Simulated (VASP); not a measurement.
# TiSi (Cmmm) in VASP: further runs, part 2 of 2

VASP 6.6.1. Earlier steps stand in the parts before.

## 4. Single point, PBEsol (strain +0.0300 x Voigt [1, 0, 0, 0, 0, 0])

The input, INCAR:

```
SYSTEM = TiSi
  PREC = Accurate
  ENCUT = 520
  EDIFF = 1E-6
  ISMEAR = 0
  SIGMA = 0.15
  LREAL = .FALSE.
  LASPH = .TRUE.
  NELM = 80
  ALGO = Normal
  ISIF = 2
  LWAVE = .FALSE.
  LCHARG = .FALSE.
  GGA = PS
  NBANDS = 15
```

The input, KPOINTS:

```
Automatic mesh
0
G
  22 22 16
  0 0 0
```

The input, POSCAR:

```
TiSi
1.0
    1.8567498179     -2.0662876276      0.0000000000
    1.8567498179      2.0662876276      0.0000000000
    0.0000000000      0.0000000000      3.7927044821
Ti Si
1 1
Direct
    0.5000000000      0.5000000000      0.0000000000
    0.0000000000      0.0000000000      0.5000000000
```

Potentials or basis: VASP PAW PBE potentials, release 64 (Ti_sv, Si).

Launch:

```sh
> cat potpaw_PBE.64/Ti_sv/POTCAR potpaw_PBE.64/Si/POTCAR > POTCAR
> mpirun -np 1 vasp_std > vasp.out
```

OUTCAR:

```text
SYSTEM = TiSi
   PREC = Accurate
   ENCUT = 520
   EDIFF = 1E-6
   ISMEAR = 0
   LREAL = .FALSE.
   LASPH = .TRUE.
   NELM = 80
   ISIF = 2
   GGA = PS

 ion  position               nearest neighbor table
   1  0.500  0.500  0.000-   2 2.65   2 2.65   2 2.65   2 2.65   2 2.80   2 2.80   2 2.80   2 2.80

   2  0.000  0.000  0.500-   1 2.65   1 2.65   1 2.65   1 2.65   1 2.80   1 2.80   1 2.80   1 2.80

  LATTYP: Found a base centered orthorhombic cell.
 ALAT       =     3.7134996358
 B/A-ratio  =     1.1128519350
 C/A-ratio  =     1.0213288957

  Lattice vectors:

 A1 = (   1.8567498179,  -2.0662876276,   0.0000000000)
 A2 = (   1.8567498179,   2.0662876276,   0.0000000000)
 A3 = (   0.0000000000,   0.0000000000,   3.7927044821)

Analysis of symmetry for initial positions (statically):
=====================================================================
 Subroutine PRICEL returns:
 Original cell was already a primitive cell.

 Routine SETGRP: Setting up the symmetry group for a
 base centered orthorhombic supercell.

 Subroutine GETGRP returns: Found  8 space group operations
 (whereof  8 operations were pure point group operations)
 out of a pool of  8 trial point group operations.

The static configuration has the point symmetry D_2h.

Analysis of symmetry for dynamics (positions and initial velocities):
=====================================================================
 Subroutine PRICEL returns:
 Original cell was already a primitive cell.

 Routine SETGRP: Setting up the symmetry group for a
 base centered orthorhombic supercell.

 Subroutine GETGRP returns: Found  8 space group operations
 (whereof  8 operations were pure point group operations)
 out of a pool of  8 trial point group operations.

The dynamic configuration has the point symmetry D_2h.

 Subroutine INISYM returns: Found  8 space group operations
 (whereof  8 operations are pure point group operations),
 and found     1 'primitive' translations

----------------------------------------------------------------------------------------

                                     Primitive cell

  volume of cell :      29.1020

  direct lattice vectors                    reciprocal lattice vectors
     1.856749818 -2.066287628  0.000000000     0.269287760 -0.241979864  0.000000000
     1.856749818  2.066287628  0.000000000     0.269287760  0.241979864  0.000000000
     0.000000000  0.000000000  3.792704482     0.000000000  0.000000000  0.263664096

  length of vectors
     2.777960483  2.777960483  3.792704482     0.362036121  0.362036121  0.263664096

  position of ions in fractional coordinates (direct lattice)
     0.500000000  0.500000000  0.000000000
     0.000000000  0.000000000  0.500000000

  ion indices of the primitive-cell ions
   primitive index   ion index
                 1           1
                 2           2

----------------------------------------------------------------------------------------

 KPOINTS: Automatic mesh

Automatic generation of k-mesh.
 Grid dimensions read from file:
 generate k-points for:   22   22   16

 Generating k-lattice:

  Cartesian coordinates                     Fractional coordinates (reciprocal lattice)
     0.012240353 -0.010999085  0.000000000     0.045454545 -0.000000000  0.000000000
     0.012240353  0.010999085  0.000000000    -0.000000000  0.045454545  0.000000000
[... 42 lines left out ...]
   total plane-waves  NPLWV =  16128
   dimension x,y,z NGX =    24 NGY =   24 NGZ =   28
   dimension x,y,z NGXF=    48 NGYF=   48 NGZF=   56
   ions per type =               1   1
   NGX,Y,Z   is equivalent  to a cutoff of  14.36, 14.36, 12.27 a.u.
   NGXF,Y,Z  is equivalent  to a cutoff of  28.73, 28.73, 24.55 a.u.
 SYSTEM =  TiSi
   PREC   = accura    normal or accurate (medium, high low for compatibility)
   ISTART =      0    job   : 0-new  1-cont  2-samecut
   ICHARG =      2    charge: 1-file 2-atom 10-const
   ISPIN  =      1    spin polarized calculation?
   LNONCOLLINEAR =      F non collinear calculations
   LSORBIT =      F    spin-orbit coupling
   LASPH  =      T    aspherical Exc in radial PAW
   ENCUT  =  520.0 eV  38.22 Ry    6.18 a.u.   5.17  5.17  7.05*2*pi/ulx,y,z
   NELM   =     80;   NELMIN=  2; NELMDL= -5     # of ELM steps
   EDIFF  = 0.1E-05   stopping-criterion for ELM
   LREAL  =      F    real-space projection
   EDIFFG = 0.1E-04   stopping-criterion for IOM
   NSW    =      0    number of steps for IOM
   IBRION =     -1    ionic relax: 0-MD 1-quasi-New 2-CG
   NFREE  =      0    steps in history (QN), initial steepest desc. (CG)
   ISIF   =      2    stress and relaxation
   ISYM   =      2    0-nonsym 1-usesym 2-fastsym
   POTIM  = 0.5000    time-step for ionic-motion
   TEBEG  =    0.0;   TEEND  =   0.0 temperature during run
   PSTRESS=    0.0 pullay stress
   NELECT =      16.0000    total number of electrons
   NUPDOWN=      -1.0000    fix difference up-down
   EMIN   =  10.00;   EMAX   =-10.00  energy-range for DOS
   EFERMI =   0.00;   METHOD = LEGACY
   ISMEAR =     0;   SIGMA  =   0.15  broadening in eV -4-tet -1-fermi 0-gaus
   EFERMI_NEDOS =   21; number of points for ismear=-14 and -15
   IALGO  =     38    algorithm
   IMIX   =      4    mixing-type and parameters
     AMIX     =   0.40;   BMIX     =  1.00
     AMIX_MAG =   1.60;   BMIX_MAG =  1.00
  volume/ion in A,a.u.               =      14.55        98.20
  Fermi-wavevector in a.u.,A,eV,Ry     =   1.341139  2.534385 24.472168  1.798654
  Thomas-Fermi vector in A             =   2.469396
   LORBIT       =      0    0 simple, 1 ext, 2 COOP (PROOUT), +10 PAW based schemes
   GGA     = PS    functional components
   LHFCALC =     F    Hartree Fock is set to
   AEXX    =    0.0000 exact exchange contribution
   IVDW    =     0    specifies the selected vdW correction
   LEPSILON=     F    determine dielectric tensor
   LRPA    =     F    only Hartree local field effects (RPA)
 non-spin polarized calculation
 Gauss-broadening in eV      SIGMA  =   0.15
  energy-cutoff  :      520.00
  volume of cell :       29.10
 maximum number of plane-waves:       802
 NGX is ok and might be reduce to    24

 number of electron      16.0000003 magnetization

 Free energy of the ion-electron system (eV)
  ---------------------------------------------------
  ext. energy  EPLUGINS =         0.00000000
  ---------------------------------------------------
  free energy    TOTEN  =       -15.31903697 eV

  energy without entropy =      -15.30649662  energy(sigma->0) =      -15.31276680

 E-fermi :  10.1573     XC(G=0): -11.8598

 val. band max:       10.1541806256   @ k =  -0.4091   0.2273   0.2500
 cond. band min:      10.1576529218   @ k =  -0.4545   0.2727   0.2500
 fundamental gap:      0.0034722962
 Fermi energy:        10.1573275277

 k-point     1 :       0.0000    0.0000    0.0000
  band No.  band energies     occupation
      1     -46.3517      2.00000
      2     -22.8593      2.00000
      3     -22.4277      2.00000
      4     -22.3412      2.00000
      5      -1.6556      2.00000
      6       7.6759      2.00000
      7       8.4466      2.00000
      8       8.8709      2.00000
      9      11.8708      0.00000
     10      12.3555      0.00000
     11      13.1844      0.00000
     12      15.3183      0.00000
     13      15.8752      0.00000
     14      16.5027      0.00000
[... 401 lines left out ...]
      2     -22.9515      2.00000
      3     -22.7850      2.00000
      4     -22.3491      2.00000
      5       2.0447      2.00000
      6       4.2251      2.00000
      7       7.3074      2.00000
      8       9.4286      2.00000
      9      11.3843      0.00000
     10      12.3743      0.00000
     11      14.1458      0.00000
     12      15.1892      0.00000
     13      15.2215      0.00000
     14      17.4263      0.00000
     15      18.7636      0.00000

 [... further k-points ...]

------------------------ aborting loop because EDIFF is reached ----------------------------------------

  FORCE on cell =-STRESS in cart. coord.  units (eV):
  Direction    XX          YY          ZZ          XY          YZ          ZX
  --------------------------------------------------------------------------------------
  -------------------------------------------------------------------------------------
  Total       -1.0147808     -0.6171822     -0.6015220      0.0000000      0.0000000      0.0000000
  in kB      -55.8675552    -33.9782355    -33.1160808      0.0000000      0.0000000      0.0000000
  external PRESSURE =     -40.9872905 kB  Pullay stress =       0.0000000 kB

 VOLUME and BASIS-vectors are now :
 -----------------------------------------------------------------------------
  energy-cutoff  :      520.00
  volume of cell :       29.10
      direct lattice vectors                 reciprocal lattice vectors
     1.856749818 -2.066287628  0.000000000     0.269287760 -0.241979864  0.000000000
     1.856749818  2.066287628  0.000000000     0.269287760  0.241979864  0.000000000
     0.000000000  0.000000000  3.792704482     0.000000000  0.000000000  0.263664096

 POSITION                                       TOTAL-FORCE (eV/Angst)
 -----------------------------------------------------------------------------------
      1.85675      0.00000      0.00000        -0.000000      0.000000      0.000000
      0.00000      0.00000      1.89635         0.000000     -0.000000      0.000000
 -----------------------------------------------------------------------------------
    total drift:                               -0.000000     -0.000000     -0.000000

  FREE ENERGIE OF THE ION-ELECTRON SYSTEM (eV)
  ---------------------------------------------------
  free  energy   TOTEN  =       -15.3190369732 eV

  energy  without entropy=      -15.3064966211  energy(sigma->0) =      -15.31276680
```

OSZICAR:

```text
N       E                     dE             d eps       ncg     rms          rms(c)
DAV:   1     0.117618068396E+03    0.11762E+03   -0.80528E+03 35977   0.119E+03
DAV:   2    -0.681902538401E+01   -0.12444E+03   -0.11897E+03 37828   0.317E+02
DAV:   3    -0.164862996604E+02   -0.96673E+01   -0.94180E+01 63289   0.747E+01
DAV:   4    -0.169457601407E+02   -0.45946E+00   -0.45878E+00 40069   0.134E+01
DAV:   5    -0.169598953556E+02   -0.14135E-01   -0.14134E-01 50188   0.218E+00    0.117E+01
DAV:   6    -0.155337593990E+02    0.14261E+01   -0.46526E+00 42804   0.307E+01    0.395E+00
DAV:   7    -0.153408121598E+02    0.19295E+00   -0.54118E-01 40328   0.100E+01    0.286E+00
DAV:   8    -0.153235491090E+02    0.17263E-01   -0.14636E-01 44709   0.413E+00    0.816E-01
DAV:   9    -0.153190317731E+02    0.45173E-02   -0.26585E-02 40040   0.234E+00    0.386E-01
DAV:  10    -0.153190595338E+02   -0.27761E-04   -0.26531E-03 47207   0.622E-01    0.672E-02
DAV:  11    -0.153190402174E+02    0.19316E-04   -0.30586E-04 42216   0.144E-01    0.577E-02
DAV:  12    -0.153190377746E+02    0.24429E-05   -0.16530E-05 43705   0.435E-02    0.264E-02
DAV:  13    -0.153190369732E+02    0.80139E-06   -0.43449E-06 38325   0.191E-02
   1 F= -.15319037E+02 E0= -.15312767E+02  d E =-.125404E-01
```

stdout:

```text
POSCAR found type information on POSCAR TiSi
 POSCAR found :  2 types and       2 ions
 scaLAPACK will be used
 -----------------------------------------------------------------------------
|                                                                             |
|                                                                             |
|     You enforced a specific xc type in the INCAR file but a different       |
|     I HOPE YOU KNOW WHAT YOU ARE DOING!                                     |
|                                                                             |
 -----------------------------------------------------------------------------

 LDA part: xc-table for (Slater+PW92), standard interpolation
 POSCAR, INCAR and KPOINTS ok, starting setup
 FFT: planning ... GRIDC
 FFT: planning ... GRID_SOFT
 FFT: planning ... GRID
 WAVECAR not read
 entering main loop
```

Run time: 4.7 min. Hardware: 1 thread of Intel Xeon 8481C, shared host; peak memory 0.59 GiB.

What came out:

```
Free energy            : -15.3190 eV
Pressure               : -4.1 GPa
Band gap on the k mesh : zero (bands 8 and 9 overlap by 1.69 eV)
```

Levels at points of the mesh, in eV from the Fermi level:
| k point | band 4 | band 5 | band 6 | band 7 | band 8 | band 9 | band 10 | band 11 | band 12 | band 13 |
| --- | --- | --- | --- | --- | --- | --- | --- | --- | --- | --- |
| (0.00, 0.00, 0.00) | -32.50 | -11.81 | -2.48 | -1.71 | -1.29 | 1.71 | 2.20 | 3.03 | 5.16 | 5.72 |
| (0.50, 0.00, 0.00) | -32.49 | -7.73 | -6.44 | -2.91 | -0.77 | 1.42 | 2.35 | 4.24 | 4.70 | 5.17 |
| (0.50, 0.50, 0.00) | -32.88 | -5.79 | -3.56 | -2.00 | -1.29 | -0.86 | -0.48 | 2.66 | 3.20 | 4.23 |
| (0.00, 0.00, 0.50) | -32.50 | -10.44 | -6.58 | -0.97 | 0.55 | 0.68 | 1.45 | 3.08 | 6.74 | 8.03 |
| (0.50, 0.00, 0.50) | -32.49 | -8.01 | -4.90 | -2.70 | -1.74 | 1.38 | 1.62 | 1.89 | 3.24 | 5.79 |
| (0.50, 0.50, 0.50) | -32.90 | -4.75 | -3.91 | -3.72 | -2.97 | 2.16 | 2.32 | 2.88 | 4.16 | 4.23 |

Caveat: the cell differs from its parent crystal (strain +0.0300 x Voigt [1, 0, 0, 0, 0, 0]); the cell stands under tension; the PAW data sets were made with another functional, which shifts forces and pressure a little.

## 5. Summary

```tsv
cell	gap on the mesh (eV)	pressure (GPa)
a = 2.695, b = 2.695, c = 3.793 Å, angles 90.0, 90.0, 100.1°, 2 atoms	none	6.9
a = 2.719, b = 2.719, c = 3.793 Å, angles 90.0, 90.0, 98.9°, 2 atoms	none	3.3
a = 2.778, b = 2.778, c = 3.793 Å, angles 90.0, 90.0, 96.1°, 2 atoms	none	-4.1
```

Alike in all rows: task single point; level PBEsol; potentials or basis VASP PAW PBE potentials, release 64 (Ti_sv, Si); no spin polarisation; k mesh 22 × 22 × 16; cutoff (eV) 520; smearing gaussian 0.15 eV.

Caveats: the PAW data sets were made with another functional, which shifts forces and pressure a little; the stress differs along the axes, from 5 to 10 GPa (at least some runs); the cell stands under pressure (at least some runs); the cell stands under tension (at least some runs).

Absolute energies hang on the potentials; compare differences alone.
